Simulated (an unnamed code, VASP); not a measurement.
# One calculation of Ti2C, two programs

```
CELL_PARAMETERS angstrom
1.44466 0.83407 4.38007
-1.44466 0.83407 4.38007
0.00000 -1.66815 4.38007
ATOMIC_POSITIONS crystal
Ti 0.25204 0.25204 0.25204
Ti 0.74796 0.74796 0.74796
C 0.50000 0.50000 0.50000
```

Change from the starting cell: volume scaled by 0.8, PAW files.

Alike in both runs: task electric field gradients; functional LDA; k mesh 14 × 14 × 14; occupations fermi-dirac, width 0.05 eV; no spin polarisation.

|  | VASP | unnamed code |
| --- | --- | --- |
| version | VASP 6.6.1 | unnamed code |
| potentials or method | VASP PAW LDA potentials, release 64 (Ti_sv, C_h) | PAW with the unnamed code's default frozen-core files, scalar-relativistic |
| plane-wave cutoff (eV) | 1000 | 420 |
| valence electrons in the cell | 28 | 28 |

|  | VASP | unnamed code | unnamed code less VASP |
| --- | --- | --- | --- |
| rms of the force components (eV/Å) | 0.031 | 0.001 | -0.0297 |
| size of Vzz on the site where it differs most (V/Å²) | 12.2 | 12.8 | +0.64 |

LDA's correlation is that of Perdew and Zunger in VASP and of Perdew and Wang (1992) in the unnamed code. Atom by atom the forces differ by 0.030 eV/Å (rms over components).

Run times:

|  | VASP | unnamed code |
| --- | --- | --- |
| wall time | not given | 13 s |
| run on | 1 core | 1 thread |
| processor | Intel Xeon Platinum 8375C (Ice Lake) | Arm Neoverse V1 |
| launch command | `mpirun -np 1 vasp_std > vasp.out` | `dft run input.yaml --threads 1 --pin off --max-ram 3072MiB --backend cpu --events-out ev --progress --plain --runs-dir out` |

Each time is that of a single run on a shared host, so it is rough. A run may also have computed things that aren't shown. The unnamed code was a development build.
